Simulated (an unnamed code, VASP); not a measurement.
# Ru in VASP and in the unnamed code

Contents of POSCAR:

```
Ru
1.0
    2.7023482491      0.0000000000      0.0000000000
   -1.3511741246      2.3403022336      0.0000000000
    0.0000000000      0.0000000000     23.5319310411
Ru
5
Direct
    0.3333333333      0.6666666667      0.3187158753
    0.6666666667      0.3333333333      0.4093579377
    0.3333333333      0.6666666667      0.5000000000
    0.6666666667      0.3333333333      0.5906420623
    0.3333333333      0.6666666667      0.6812841247
```

Contents of INCAR.step1:

```
  ALGO = Normal
  EDIFF = 1E-4
  ENCUT = 520
  GGA = PE
  ISMEAR = 0
  LASPH = True
  LCHARG = False
  LREAL = False
  LWAVE = True
  NBANDS = 43
  NELM = 60
  PREC = Accurate
  SIGMA = 0.1
```

INCAR.step2

```
  ALGO = Normal
  EDIFF = 1E-6
  ENCUT = 520
  ISIF = 2
  ISMEAR = 0
  ISTART = 1
  LASPH = True
  LCHARG = False
  LMIXTAU = True
  LREAL = False
  LWAVE = False
  METAGGA = R2SCAN
  NBANDS = 43
  NELM = 60
  PREC = Accurate
  SIGMA = 0.1
```

Contents of KPOINTS:

```
k-points
0
Gamma
  15 15 1
```

Input for the unnamed code:

```yaml
crystal:
  lattice:
    - [2.7023482491, 0.0, 0.0]
    - [-1.3511741246, 2.3403022336, 0.0]
    - [0.0, 0.0, 23.5319310411]
  atoms:
    - { symbol: Ru, position: [0.3333333333, 0.6666666667, 0.3187158753] }
    - { symbol: Ru, position: [0.6666666667, 0.3333333333, 0.4093579377] }
    - { symbol: Ru, position: [0.3333333333, 0.6666666667, 0.5] }
    - { symbol: Ru, position: [0.6666666667, 0.3333333333, 0.5906420623] }
    - { symbol: Ru, position: [0.3333333333, 0.6666666667, 0.6812841247] }
basis:
  ecutwfc: 500
kpoints:
  mp_grid: { grid: [15, 15, 1] }
hamiltonian:
  xc: r2scan
scf:
  occupations: { method: gaussian, width: 0.1 }
output:
  forces: true
  stress: true
  eigenvalues: true
```

Alike in both runs: task single point; functional r2SCAN; k mesh 15 × 15 × 1; occupations gaussian, width 0.1 eV; no spin polarisation.

```csv
,VASP,unnamed code
version,VASP 6.6.1,unnamed code
potentials or method,"VASP PAW PBE potentials, release 64 (Ru_pv)","scalar-relativistic, plane waves, PAW"
plane-wave cutoff (eV),520,500
valence electrons in the cell,70,80
```

VASP gave:

- gap on the k mesh at the Fermi level (eV): none
- rms of the force components (eV/Å): 0.379

**Question.** What did the unnamed code give for the same quantities?

**Answer.** gap on the k mesh at the Fermi level (eV): none; rms of the force components (eV/Å): 0.397.

VASP's potentials were made for PBE, not for r2SCAN. Atom by atom the forces differ by 0.027 eV/Å (rms over components). A gap of «none» marks a metal or a gap that the smearing closes. VASP's potentials hold 70 valence electrons a cell and the unnamed code's 80, so a difference there can come from the potentials and not from the codes.

Time and hardware:

|  | VASP | unnamed code |
| --- | --- | --- |
| wall time | not given | 40 s |
| run on | 1 core | 1 thread |
| processor | Intel Xeon 8259CL | Arm Neoverse V1 |
| launch command | `mpirun -np 1 vasp_std > vasp.out` | `dft run input.yaml --threads 1 --pin off --max-ram 2560MiB --backend cpu --events-out ev --progress --plain --runs-dir out` |

Each time is that of a single run on a host shared with other jobs, which can slow it. A run may also have computed things that aren't shown. The unnamed code was a development build.
